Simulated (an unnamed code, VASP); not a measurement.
**Two plane-wave programs on Sn**

```
CELL_PARAMETERS angstrom
0.00000 3.25476 3.25476
3.25476 0.00000 3.25476
3.25476 3.25476 0.00000
ATOMIC_POSITIONS crystal
Sn 0.75000 0.75000 0.75000
Sn 0.50000 0.50000 0.50000
```

Alike in both runs: task single point; functional r2SCAN0; k mesh 4 × 4 × 4; occupations fermi-dirac, width 0.05 eV; no spin polarisation.

```csv
,VASP,unnamed code
version,VASP 6.6.1,unnamed code
potentials or method,"VASP PAW PBE potentials, release 64 (Sn_d)",unnamed-code PAW
plane-wave cutoff (eV),500,500
valence electrons in the cell,28,28
```

The unnamed code gave:

```
gap on the k mesh at the Fermi level (eV) : 0.65
least direct gap on the mesh (eV)         : 0.65
pressure (GPa)                            : -0.1
```

Question: Estimate VASP's values.

Answer: gap on the k mesh at the Fermi level (eV): 0.71; least direct gap on the mesh (eV): 0.71; pressure (GPa): -0.2.

VASP's potentials were made for PBE, not for r2SCAN0. With one functional, cell and mesh, what is left measures potentials, basis and numerics.

Run times:

|  | VASP | unnamed code |
| --- | --- | --- |
| wall time | not given | 18 s |
| run on | 8 cores (one MPI rank each) | 2 threads |
| processor | Intel Xeon Platinum 8259CL (Skylake/Cascade Lake) | Arm Neoverse V1 |
| launch command | `mpirun -np 8 vasp_std > vasp.out` | `dft run input.yaml --threads 2 --pin off --max-ram 5632MiB --backend cpu --events-out ev --progress --plain --runs-dir out` |

Each run was timed once on a host shared with other jobs, which can slow it. A run may also have computed things that aren't shown. The unnamed code was a development build. These times show the scale of the cost.
